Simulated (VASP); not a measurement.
# ZnSe (so) (R3m) in VASP: notebook

ZnSe (so) is run at these levels: PBEsol; tasks: single point.

Program: VASP 6.6.1. These are calculated values, not measurements. Logs are shortened: lines on timing, memory, paths and dates and some standing lists are left out, and cuts for length are marked.

**1. The cell of the first run**

It takes space group R3m (No. 160, trigonal). The conventional cell has a = 3.964 Å, b = 3.964 Å, c = 9.952 Å, α = 90.00°, β = 90.00°, γ = 120.00°. Within 3.2 Å of Zn (site symmetry 3m) lie 4 Se at 2.44 to 2.46 Å. Within 3.2 Å of Se (site symmetry 3m) lie 4 Zn at 2.44 to 2.46 Å.

**2. Single point, PBEsol, non-collinear spin, zero start, spin-orbit coupling**

Input file INCAR:

```
SYSTEM = ZnSe
PREC     = Accurate       ! precision mode
ENCUT    = 520            ! plane-wave cutoff, eV
EDIFF    = 1E-6           ! SCF threshold, eV
ISMEAR   = 0              ! smearing method
SIGMA    = 0.01           ! smearing width, eV
LREAL    = .False.        ! projectors in reciprocal space
LASPH    = .True.         ! aspherical terms in the spheres
NELM     = 150            ! most SCF steps
ALGO     = Normal         ! electronic algorithm
ISIF     = 2              ! what is computed and relaxed
LWAVE    = .False.        ! write WAVECAR
LCHARG   = .False.        ! write CHGCAR
MAGMOM   = 0 0 0 0 0 0    ! initial moments
LORBIT   = 11             ! projections on sites
LSORBIT  = .True.         ! spin-orbit coupling
GGA_COMPAT= .False.      
LORBMOM  = .True.       
GGA      = PS             ! functional
NBANDS   = 30             ! bands
```

Input file KPOINTS:

```
regular mesh
0
Gamma
  9 9 9
  0 0 0
```

Input file POSCAR:

```
ZnSe
1.0
    0.0464510442      2.8497045980      2.8497045980
    2.8497045980      0.0464510442      2.8497045980
    2.8497045980      2.8497045980      0.0464510442
Zn Se
1 1
Direct
    0.0013767438      0.0013767438      0.0013767438
    0.2486232562      0.2486232562      0.2486232562
```

Potentials or basis: VASP PAW PBE potentials, release 64 (Zn, Se).

Launch:

```bash
cat potpaw_PBE.64/Zn/POTCAR potpaw_PBE.64/Se/POTCAR > POTCAR
mpirun -np 1 vasp_ncl > vasp.out
```

OUTCAR:

```text
SYSTEM = ZnSe
   PREC = Accurate
   ENCUT = 520
   EDIFF = 1E-6
   ISMEAR = 0
   LREAL = .False.
   LASPH = .True.
   NELM = 150
   ISIF = 2
   LORBIT = 11
   LSORBIT = .True.
   GGA = PS

 ion  position               nearest neighbor table
   1  0.001  0.001  0.001-   2 2.44   2 2.44   2 2.44   2 2.46
   2  0.249  0.249  0.249-   1 2.44   1 2.44   1 2.44   1 2.46

  LATTYP: Found a trigonal (rhomboedric) cell.
 ALAT       =     4.0303585810
 COS(alpha) =     0.5162317202

  Lattice vectors:

 A1 = (   0.0464510442,   2.8497045980,   2.8497045980)
 A2 = (   2.8497045980,   0.0464510442,   2.8497045980)
 A3 = (   2.8497045980,   2.8497045980,   0.0464510442)

Analysis of symmetry for initial positions (statically):
=====================================================================
 Subroutine PRICEL returns:
 Original cell was already a primitive cell.

 Routine SETGRP: Setting up the symmetry group for a
 trigonal (rhombohedral) supercell.

 Subroutine GETGRP returns: Found  6 space group operations
 (whereof  6 operations were pure point group operations)
 out of a pool of 12 trial point group operations.

The static configuration has the point symmetry C_3v.

Analysis of symmetry for dynamics (positions and initial velocities):
=====================================================================
 Subroutine PRICEL returns:
 Original cell was already a primitive cell.

 Routine SETGRP: Setting up the symmetry group for a
 trigonal (rhombohedral) supercell.

 Subroutine GETGRP returns: Found  6 space group operations
 (whereof  6 operations were pure point group operations)
 out of a pool of 12 trial point group operations.

The dynamic configuration has the point symmetry C_3v.

Analysis of structural, dynamic, and magnetic symmetry:
=====================================================================
 Subroutine PRICEL returns:
 Original cell was already a primitive cell.

 Routine SETGRP: Setting up the symmetry group for a
 trigonal (rhombohedral) supercell.

 Subroutine GETGRP returns: Found  6 space group operations
 (whereof  6 operations were pure point group operations)
 out of a pool of 12 trial point group operations.

The overall configuration has the point symmetry C_3v.

 Subroutine INISYM returns: Found  6 space group operations
 (whereof  6 operations are pure point group operations),
 and found     1 'primitive' translations

----------------------------------------------------------------------------------------

                                     Primitive cell

  volume of cell :      45.1523

  direct lattice vectors                    reciprocal lattice vectors
     0.046451044  2.849704598  2.849704598    -0.179806115  0.176922230  0.176922230
     2.849704598  0.046451044  2.849704598     0.176922230 -0.179806115  0.176922230
     2.849704598  2.849704598  0.046451044     0.176922230  0.176922230 -0.179806115

  length of vectors
     4.030358581  4.030358581  4.030358581     0.308112300  0.308112300  0.308112300

  position of ions in fractional coordinates (direct lattice)
     0.001376744  0.001376744  0.001376744
     0.248623256  0.248623256  0.248623256

  ion indices of the primitive-cell ions
   primitive index   ion index
                 1           1
                 2           2

----------------------------------------------------------------------------------------

 KPOINTS: regular mesh

Automatic generation of k-mesh.
 Grid dimensions read from file:
[... 93 lines left out ...]
   IVDW    =     0    specifies the selected vdW correction
   LEPSILON=     F    determine dielectric tensor
   LRPA    =     F    only Hartree local field effects (RPA)
 Gauss-broadening in eV      SIGMA  =   0.01
  energy-cutoff  :      520.00
  volume of cell :       45.15
 maximum number of plane-waves:      2498
 NGX is ok and might be reduce to    30
   NGX = 15   NGY = 15   NGZ = 15

 number of electron      17.9999996 magnetization       0.0000000      0.0000000      0.0000000

 number of electron      17.9999996 magnetization       0.0000000      0.0000000     -0.0000000

 number of electron      17.9999996 magnetization      -0.0000000     -0.0000000     -0.0000000

 number of electron      17.9999996 magnetization       0.0000000     -0.0000000     -0.0000000

 Free energy of the ion-electron system (eV)
  ---------------------------------------------------
  ext. energy  EPLUGINS =         0.00000000
  ---------------------------------------------------
  free energy    TOTEN  =        -6.79176745 eV

  energy without entropy =       -6.79176745  energy(sigma->0) =       -6.79176745

 E-fermi :   1.8128     XC(G=0):  -9.5634

 val. band max:        1.7344379866   @ k =   0.0000   0.0000   0.0000
 cond. band min:       2.7498578785   @ k =   0.0000   0.0000   0.0000
 fundamental gap:      1.0154198919
 Fermi energy:         1.8127509866

 k-point     1 :       0.0000    0.0000    0.0000
  band No.  band energies     occupation
      1     -11.7785      1.00000
      2     -11.7785      1.00000
      3      -5.1447      1.00000
      4      -5.1447      1.00000
      5      -5.1373      1.00000
      6      -5.1373      1.00000
[... 781 lines left out ...]
     29      12.1198      0.00000
     30      12.1306      0.00000

 [... further k-points ...]
[... 5 lines left out ...]
  --------------------------------------------------------------------------------------
  -------------------------------------------------------------------------------------
  Total       -0.0946086     -0.0946086     -0.0946086     -0.1843889     -0.1843889     -0.1843889
  in kB       -3.3570779     -3.3570779     -3.3570779     -6.5428287     -6.5428287     -6.5428287
  external PRESSURE =      -3.3570779 kB  Pullay stress =       0.0000000 kB

 VOLUME and BASIS-vectors are now :
 -----------------------------------------------------------------------------
  energy-cutoff  :      520.00
  volume of cell :       45.15
      direct lattice vectors                 reciprocal lattice vectors
     0.046451044  2.849704598  2.849704598    -0.179806115  0.176922230  0.176922230
     2.849704598  0.046451044  2.849704598     0.176922230 -0.179806115  0.176922230
     2.849704598  2.849704598  0.046451044     0.176922230  0.176922230 -0.179806115

 POSITION                                       TOTAL-FORCE (eV/Angst)
 -----------------------------------------------------------------------------------
      0.00791      0.00791      0.00791        -0.000780     -0.000780     -0.000780
      1.42855      1.42855      1.42855         0.000780      0.000780      0.000780
 -----------------------------------------------------------------------------------
    total drift:                               -0.000733     -0.000733     -0.000733

  FREE ENERGIE OF THE ION-ELECTRON SYSTEM (eV)
  ---------------------------------------------------
  free  energy   TOTEN  =        -6.7917674465 eV

  energy  without entropy=       -6.7917674465  energy(sigma->0) =       -6.79176745

 orbital moment (x)

 # of ion     p       d       tot
 ----------------------------------------
  1        -0.000   0.000   0.000
  2        -0.000   0.000  -0.000
 ----------------------------------------
           -0.000   0.000   0.000

 orbital moment (y)

 # of ion     p       d       tot
 ----------------------------------------
  1        -0.000   0.000   0.000
  2         0.000   0.000   0.000
 ----------------------------------------
           -0.000   0.000   0.000

 orbital moment (z)

 # of ion     p       d       tot
 ----------------------------------------
  1         0.000   0.000   0.000
  2         0.000  -0.000  -0.000
 ----------------------------------------
            0.000   0.000   0.000

 Spin-Orbit-Coupling matrix elements

 Ion:    1  E_soc:     -0.0087548
 l=   1
     0.0000000    -0.0004904    -0.0004904
    -0.0004904     0.0000000    -0.0004904
    -0.0004904    -0.0004904     0.0000000
 l=   2
     0.0000000    -0.0001951     0.0000000    -0.0001951    -0.0007736
    -0.0001951     0.0000000    -0.0005802    -0.0001951    -0.0001934
     0.0000000    -0.0005802     0.0000000    -0.0005802     0.0000000
    -0.0001951    -0.0001951    -0.0005802     0.0000000    -0.0001934
    -0.0007736    -0.0001934     0.0000000    -0.0001934     0.0000000
 l=   3
     0.0000000     0.0000000     0.0000000     0.0000000     0.0000000     0.0000000     0.0000000
     0.0000000     0.0000000     0.0000000     0.0000000     0.0000000     0.0000000     0.0000000
     0.0000000     0.0000000     0.0000000     0.0000000     0.0000000     0.0000000     0.0000000
     0.0000000     0.0000000     0.0000000     0.0000000     0.0000000     0.0000000     0.0000000
     0.0000000     0.0000000     0.0000000     0.0000000     0.0000000     0.0000000     0.0000000
     0.0000000     0.0000000     0.0000000     0.0000000     0.0000000     0.0000000     0.0000000
     0.0000000     0.0000000     0.0000000     0.0000000     0.0000000     0.0000000     0.0000000

 Ion:    2  E_soc:     -0.0370539
 l=   1
     0.0000000    -0.0061674    -0.0061674
    -0.0061674     0.0000000    -0.0061674
    -0.0061674    -0.0061674     0.0000000
 l=   2
     0.0000000    -0.0000039     0.0000000    -0.0000039    -0.0000043
    -0.0000039     0.0000000    -0.0000032    -0.0000039    -0.0000011
     0.0000000    -0.0000032     0.0000000    -0.0000032     0.0000000
    -0.0000039    -0.0000039    -0.0000032     0.0000000    -0.0000011
    -0.0000043    -0.0000011     0.0000000    -0.0000011     0.0000000
 l=   3
     0.0000000     0.0000000     0.0000000     0.0000000     0.0000000     0.0000000     0.0000000
     0.0000000     0.0000000     0.0000000     0.0000000     0.0000000     0.0000000     0.0000000
     0.0000000     0.0000000     0.0000000     0.0000000     0.0000000     0.0000000     0.0000000
     0.0000000     0.0000000     0.0000000     0.0000000     0.0000000     0.0000000     0.0000000
     0.0000000     0.0000000     0.0000000     0.0000000     0.0000000     0.0000000     0.0000000
     0.0000000     0.0000000     0.0000000     0.0000000     0.0000000     0.0000000     0.0000000
     0.0000000     0.0000000     0.0000000     0.0000000     0.0000000     0.0000000     0.0000000

 total charge

# of ion       s       p       d       tot
------------------------------------------
    1        0.540   0.456   9.785  10.781
    2        1.438   2.415   0.031   3.884
--------------------------------------------------
tot          1.978   2.871   9.816  14.665

 magnetization (x)

# of ion       s       p       d       tot
------------------------------------------
    1       -0.000  -0.000   0.000  -0.000
    2       -0.000  -0.000  -0.000  -0.000
--------------------------------------------------
tot         -0.000  -0.000   0.000  -0.000

 magnetization (y)

# of ion       s       p       d       tot
------------------------------------------
    1        0.000   0.000   0.000   0.000
    2        0.000   0.000   0.000   0.000
--------------------------------------------------
tot          0.000   0.000   0.000   0.000

 magnetization (z)

# of ion       s       p       d       tot
------------------------------------------
    1        0.000   0.000   0.000   0.000
    2       -0.000   0.000   0.000  -0.000
--------------------------------------------------
tot         -0.000   0.000   0.000   0.000
```

Wall time 22 min (1 thread of AMD EPYC, shared host); peak memory 0.47 GiB.

Results:

| Property | Result |
| --- | --- |
| Free energy | -6.7918 eV |
| Pressure | -0.3 GPa |
| Net moment | 0.00 μB per cell |
| Valence electrons inside the program's atomic spheres | Zn 10.78; Se 3.88 |

Moments on the atoms (μB; x, y, z):
```
Zn  0.00 0.00 0.00
Se  0.00 0.00 0.00
```

Caveat: the PAW data sets were made with another functional, which shifts forces and pressure a little.

(Part 1 of 2 ends here.)
